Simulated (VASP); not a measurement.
# Ca2ScGaC6N6 (Fm-3m) in VASP: notebook, part 2 of 2

VASP 6.6.1.

## 3. Single point, PBE

The input, INCAR:

```
ALGO = Normal ; EDIFF = 1E-6
ENCUT = 520 ; GGA = PE
ISIF = 2 ; ISMEAR = 0
LASPH = True ; LCHARG = False
LREAL = Auto ; LWAVE = False
NBANDS = 63 ; NELM = 60
PREC = Accurate ; SIGMA = 0.1
```

The input, KPOINTS:

```
k-points
0
Gamma
  4 4 4
```

The input, POSCAR:

```
Ca2ScGaC6N6
1.0
    0.0000000000      5.1860000000      5.1860000000
    5.1860000000      0.0000000000      5.1860000000
    5.1860000000      5.1860000000      0.0000000000
Ca Sc Ga C N
2 1 1 6 6
Direct
    0.2500000000      0.2500000000      0.2500000000
    0.7500000000      0.7500000000      0.7500000000
    0.5000000000      0.5000000000      0.5000000000
    0.0000000000      0.0000000000      0.0000000000
    0.8172001500      0.1827998500      0.1827998500
    0.1827998500      0.8172001500      0.1827998500
    0.1827998500      0.1827998500      0.8172001500
    0.1827998500      0.8172001500      0.8172001500
    0.8172001500      0.1827998500      0.8172001500
    0.8172001500      0.8172001500      0.1827998500
    0.7043964500      0.2956035500      0.2956035500
    0.2956035500      0.7043964500      0.2956035500
    0.2956035500      0.2956035500      0.7043964500
    0.2956035500      0.7043964500      0.7043964500
    0.7043964500      0.2956035500      0.7043964500
    0.7043964500      0.7043964500      0.2956035500
```

Potentials or basis: VASP PAW PBE potentials, release 64 (Ca_sv, Sc_sv, Ga_d, C, N).

Started as:

```
> cat potpaw_PBE.64/Ca_sv/POTCAR potpaw_PBE.64/Sc_sv/POTCAR potpaw_PBE.64/Ga_d/POTCAR potpaw_PBE.64/C/POTCAR potpaw_PBE.64/N/POTCAR > POTCAR
> mpirun -np 1 vasp_std > vasp.out
```

Wall time 8.5 min (1 thread of Oxide Virtual Turin-like, shared host); peak memory 0.45 GiB.

Results (log left out):

```
Free energy            : -111.6731 eV
Pressure               : 12.9 GPa
Largest force          : 1.841 eV/Å
Band gap on the k mesh : zero (bands 49 and 50 overlap by 0.78 eV)
```

Forces in eV/Å, atoms in the order of the input:
```
Ca   0.000  0.000  0.000
Ca   0.000  0.000  0.000
Sc   0.000  0.000  0.000
Ga   0.000  0.000  0.000
C    1.220  0.000  0.000
C    0.000  1.220  0.000
C    0.000  0.000  1.220
C   -1.220  0.000  0.000
C    0.000 -1.220  0.000
C    0.000  0.000 -1.220
N    1.841  0.000  0.000
N    0.000  1.841  0.000
N    0.000  0.000  1.841
N   -1.841  0.000  0.000
N    0.000 -1.841  0.000
N    0.000  0.000 -1.841
```

Levels at points of the mesh, in eV from the Fermi level:
| k point | band 46 | band 47 | band 48 | band 49 | band 50 | band 51 |
| --- | --- | --- | --- | --- | --- | --- |
| (0.00, 0.00, 0.00) | -3.51 | -3.51 | -1.26 | -0.67 | -0.67 | -0.67 |
| (0.50, 0.00, 0.00) | -3.34 | -3.34 | -0.12 | 0.03 | 0.40 | 0.40 |
| (0.50, 0.50, 0.00) | -3.57 | -3.47 | -0.51 | 0.02 | 0.65 | 0.69 |

Caveat: the cell stands under pressure; forces of over 1 eV/Å act on the atoms, so gaps and moduli don't describe the material at rest.

## 4. Single point, PBE

This run uses another cell than the first one, of 20.70 Å³/atom.

The input, INCAR:

```
SYSTEM = Ca2ScGaC6N6
PREC = Accurate
ENCUT = 520
EDIFF = 1E-6
ISMEAR = 0
SIGMA = 0.1
LREAL = Auto
LASPH = .TRUE.
NELM = 100
ALGO = Normal
ISIF = 2
LWAVE = .FALSE.
LCHARG = .FALSE.
GGA = PE
NBANDS = 63
```

The input, KPOINTS:

```
regular mesh
0
G
  4 4 4
  0 0 0
```

The input, POSCAR:

```
Ca2ScGaC6N6
1.0
    0.0000000000      5.4913678368      5.4913678368
    5.4913678368      0.0000000000      5.4913678368
    5.4913678368      5.4913678368      0.0000000000
Ca Sc Ga C N
2 1 1 6 6
Direct
    0.2500000000      0.2500000000      0.2500000000
    0.7500000000      0.7500000000      0.7500000000
    0.5000000000      0.5000000000      0.5000000000
    0.0000000000      0.0000000000      0.0000000000
    0.8057594934      0.1942405066      0.1942405066
    0.1942405066      0.8057594934      0.1942405066
    0.1942405066      0.1942405066      0.8057594934
    0.1942405066      0.8057594934      0.8057594934
    0.8057594934      0.1942405066      0.8057594934
    0.8057594934      0.8057594934      0.1942405066
    0.6982117286      0.3017882714      0.3017882714
    0.3017882714      0.6982117286      0.3017882714
    0.3017882714      0.3017882714      0.6982117286
    0.3017882714      0.6982117286      0.6982117286
    0.6982117286      0.3017882714      0.6982117286
    0.6982117286      0.6982117286      0.3017882714
```

Started as:

```
> cat potpaw_PBE.64/Ca_sv/POTCAR potpaw_PBE.64/Sc_sv/POTCAR potpaw_PBE.64/Ga_d/POTCAR potpaw_PBE.64/C/POTCAR potpaw_PBE.64/N/POTCAR > POTCAR
> mpirun -np 1 vasp_std > vasp.out
```

Run time: 9.6 min. Hardware: 1 thread of Oxide Virtual Turin-like, shared host; peak memory 0.52 GiB.

Results (log left out):

| Property | Result |
| --- | --- |
| Free energy | -114.1037 eV |
| Pressure | 0.4 GPa |
| Largest force | 0.326 eV/Å |
| Band gap on the k mesh | zero (bands 49 and 50 overlap by 0.36 eV) |

Forces on the atoms (eV/Å):
```
Ca   0.000  0.000  0.000
Ca   0.000  0.000  0.000
Sc   0.000  0.000  0.000
Ga   0.000  0.000  0.000
C   -0.326  0.000  0.000
C    0.000 -0.326  0.000
C    0.000  0.000 -0.326
C    0.326  0.000  0.000
C    0.000  0.326  0.000
C    0.000  0.000  0.326
N    0.310  0.000  0.000
N    0.000  0.310  0.000
N    0.000  0.000  0.310
N   -0.310  0.000  0.000
N    0.000 -0.310  0.000
N    0.000  0.000 -0.310
```

Levels at points of the mesh, in eV from the Fermi level:
| k point | band 47 | band 48 | band 49 | band 50 | band 51 | band 52 |
| --- | --- | --- | --- | --- | --- | --- |
| (0.00, 0.00, 0.00) | -4.33 | -1.23 | -0.34 | -0.34 | -0.34 | 0.28 |
| (0.50, 0.00, 0.00) | -4.14 | -0.24 | -0.11 | 0.43 | 0.43 | 0.50 |
| (0.50, 0.50, 0.00) | -4.31 | -0.32 | -0.10 | 0.63 | 0.71 | 0.73 |

## 5. Single point, PBE

This run uses another cell than the first one, of 20.73 Å³/atom.

The input, INCAR:

```
SYSTEM = Ca2ScGaC6N6
  PREC = Accurate
  ENCUT = 520
  EDIFF = 1E-6
  ISMEAR = 0
  SIGMA = 0.1
  LREAL = Auto
  LASPH = .True.
  NELM = 100
  ALGO = Normal
  ISIF = 2
  LWAVE = .False.
  LCHARG = .False.
  GGA = PE
  NBANDS = 63
```

The input, KPOINTS:

```
Automatic mesh
0
Gamma
  6 6 6
  0 0 0
```

The input, POSCAR:

```
Ca2ScGaC6N6
1.0
    0.0000000000      5.4942094074      5.4942094074
    5.4942094074      0.0000000000      5.4942094074
    5.4942094074      5.4942094074      0.0000000000
Ca Sc Ga C N
2 1 1 6 6
Direct
    0.2500000000      0.2500000000      0.2500000000
    0.7500000000      0.7500000000      0.7500000000
    0.5000000000      0.5000000000      0.5000000000
    0.0000000000      0.0000000000      0.0000000000
    0.8055006365      0.1944993635      0.1944993635
    0.1944993635      0.8055006365      0.1944993635
    0.1944993635      0.1944993635      0.8055006365
    0.1944993635      0.8055006365      0.8055006365
    0.8055006365      0.1944993635      0.8055006365
    0.8055006365      0.8055006365      0.1944993635
    0.6980281625      0.3019718375      0.3019718375
    0.3019718375      0.6980281625      0.3019718375
    0.3019718375      0.3019718375      0.6980281625
    0.3019718375      0.6980281625      0.6980281625
    0.6980281625      0.3019718375      0.6980281625
    0.6980281625      0.6980281625      0.3019718375
```

Started as:

```
> cat potpaw_PBE.64/Ca_sv/POTCAR potpaw_PBE.64/Sc_sv/POTCAR potpaw_PBE.64/Ga_d/POTCAR potpaw_PBE.64/C/POTCAR potpaw_PBE.64/N/POTCAR > POTCAR
> mpirun -np 1 vasp_std > vasp.out
```

Run time: 16 min. Hardware: 1 thread of Oxide Virtual Turin-like, shared host; peak memory 0.59 GiB.

Results (log left out):

```yaml
Free_energy: -114.1058 eV
Pressure: 0.4 GPa
Largest_force: 0.356 eV/Å
Band_gap_on_the_k_mesh: zero (bands 49 and 50 overlap by 0.38 eV)
```

Forces on the atoms (eV/Å):
```
Ca   0.000  0.000  0.000
Ca   0.000  0.000  0.000
Sc   0.000  0.000  0.000
Ga   0.000  0.000  0.000
C   -0.356  0.000  0.000
C    0.000 -0.356  0.000
C    0.000  0.000 -0.356
C    0.356  0.000  0.000
C    0.000  0.356  0.000
C    0.000  0.000  0.356
N    0.311  0.000  0.000
N    0.000  0.311  0.000
N    0.000  0.000  0.311
N   -0.311  0.000  0.000
N    0.000 -0.311  0.000
N    0.000  0.000 -0.311
```

Levels at points of the mesh, in eV from the Fermi level:
| k point | band 46 | band 47 | band 48 | band 49 | band 50 | band 51 | band 52 | band 53 |
| --- | --- | --- | --- | --- | --- | --- | --- | --- |
| (0.00, 0.00, 0.00) | -4.36 | -4.36 | -1.24 | -0.35 | -0.35 | -0.35 | 0.27 | 0.55 |
| (0.50, 0.00, 0.00) | -4.17 | -4.17 | -0.26 | -0.13 | 0.41 | 0.41 | 0.48 | 0.65 |
| (0.50, 0.50, 0.00) | -4.46 | -4.34 | -0.34 | -0.11 | 0.61 | 0.69 | 0.72 | 0.86 |

## 6. Summary

```tsv
task	cell	k mesh	cutoff (eV)	gap on the mesh (eV)	pressure (GPa)	largest force (eV/Å)
relaxation of cell and atoms	relaxed from a = 7.334 Å, angles 60.0°, 16 atoms, atomic positions A	4 × 4 × 4	600	none	0.0	0.03
single point	a = 7.334 Å, angles 60.0°, 16 atoms, atomic positions A	4 × 4 × 4	520	none	12.9	1.84
single point	a = 7.766 Å, angles 60.0°, 16 atoms, atomic positions B	4 × 4 × 4	520	none	0.4	0.33
single point	a = 7.770 Å, angles 60.0°, 16 atoms, atomic positions C	6 × 6 × 6	520	none	0.4	0.36
```

Alike in all rows: level PBE; potentials or basis VASP PAW PBE potentials, release 64 (Ca_sv, Sc_sv, Ga_d, C, N); no spin polarisation; smearing gaussian 0.1 eV.

Caveats: the volume moved by over 15 % at a fixed basis, so the end points are rough (at least some runs); the cell stands under pressure (at least some runs); forces of over 1 eV/Å act on the atoms, so gaps and moduli don't describe the material at rest (at least some runs).

Absolute energies hang on the potentials; compare differences alone.
